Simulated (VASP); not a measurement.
A run of VASP 6.6.1 is set up as follows.

File INCAR:

```
SYSTEM = InP
ALGO = Normal
DIPOL = 0.5 0.5 0.500
EDIFF = 1E-6
ENCUT = 400
GGA = PE
GGA_COMPAT = .FALSE.
IDIPOL = 3
ISIF = 2
ISMEAR = 0
LASPH = .TRUE.
LCHARG = .FALSE.
LDIPOL = .TRUE.
LREAL = .FALSE.
LWAVE = .FALSE.
NBANDS = 16
NELM = 120
NELMDL = -8
PREC = Accurate
SIGMA = 0.02
```

File KPOINTS:

```
k-points
0
G
  9 9 1
  0 0 0
```

File POSCAR:

```
InP
1.0
    4.2980000000      0.0000000000      0.0000000000
   -2.1490000000      3.7221771855      0.0000000000
    0.0000000000      0.0000000000     28.0000000000
In P
1 1
Direct
    0.3333333333      0.6666666667      0.5076607143
    0.6666666667      0.3333333333      0.4923392857
```

Potentials or basis: VASP PAW PBE potentials, release 64 (In_d, P).

Run with:

```sh
$ cat potpaw_PBE.64/In_d/POTCAR potpaw_PBE.64/P/POTCAR > POTCAR
$ mpirun -np 1 vasp_std > vasp.out
```

**Question.** What does it give for the largest force?

**Answer.** 0.007 eV/Å.

**Question.** Estimate the band gap on the k mesh.

**Answer.** 0.63 eV (least direct gap 1.00 eV).

Forces in eV/Å, atoms in the order of the input:
```
In   0.000  0.000  0.007
P    0.000  0.000 -0.007
```

Caveat: semilocal functionals underestimate gaps, and a narrow one can read as zero; spin-orbit coupling is left out, which moves the levels of the heavy elements.

Cost: the PBE single point behind this (2 atoms in its input) took 1.7 min on one MPI rank of Intel Xeon (Emerald Rapids). The host was shared with other jobs.
